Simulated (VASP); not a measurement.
The system is Na3Zn2N.

```
Na Zn N
1.0
     5.27298    0.00000    0.00000
    -2.63649    4.56653    0.00000
     0.00000    0.00000    4.55622
Na Zn N
3 2 1
Direct
  0.00000 0.00000 0.50000
  0.33333 0.66667 0.50000
  0.66667 0.33333 0.50000
  0.33333 0.66667 0.00000
  0.66667 0.33333 0.00000
  0.00000 0.00000 0.00000
```

The cell was generated, and may not be a known phase.

```yaml
Program: VASP 6.6.1
Task: relaxation of cell and atoms
Functional: PBE
Potentials_or_basis: VASP PAW PBE potentials, release 64 (Na_pv, Zn, N)
Cutoff: 600 eV
k_mesh: 6 × 6 × 4
Occupations: gaussian, width 0.1 eV
Spin: collinear spin, ferromagnetic start
Starting_moments: "[0.0, 0.0, 0.0, 0.0, 0.0, 1.0] μB"
```

At the start: pressure 8.9 GPa; volume 18.29 Å³/atom.

Task: Where does the relaxation end?

Result: Over 10 steps the energy falls by 227.1 meV/atom and the volume is 19.69 Å³/atom (+7.7 %); space group P6/mmm (No. 191, to 0.1 Å) before and after; moment 0.01 μB per cell.

Step by step:
```tsv
step	energy change (eV)	largest force (eV/Å)	pressure (GPa)	volume (Å³)
1	0.0000	0.0000	8.86	109.71
2	-1.3022	0.0000	-0.27	125.69
3	-1.3143	0.0000	-0.69	127.09
4	-1.3076	0.0000	-1.40	129.89
5	-1.3164	0.0000	-0.94	128.02
6	-1.3161	0.0000	-0.84	127.65
7	-1.3338	0.0000	-0.68	125.48
8	-1.3602	0.0000	-0.16	120.15
9	-1.3625	0.0000	0.15	117.87
10	-1.3625	0.0000	0.11	118.12
```

Final structure:
```
Na Zn N
1.0
     5.04919    0.00000    0.00000
    -2.52459    4.37272    0.00000
     0.00000    0.00000    5.34994
Na Zn N
3 2 1
Direct
  0.00000 0.00000 0.50000
  0.33333 0.66667 0.50000
  0.66667 0.33333 0.50000
  0.33333 0.66667 0.00000
  0.66667 0.33333 0.00000
  0.00000 0.00000 0.00000
```

Caveat: a cell axis changed by over 15 % at a fixed basis, so the end point is rough.

The PBE cell relaxation behind this (6 atoms in its input) took 12 min of wall time on one MPI rank of Intel Xeon 6975P-C (Granite Rapids). Command: `mpirun -np 1 vasp_std > vasp.out`. The host was shared, so the time is rough.
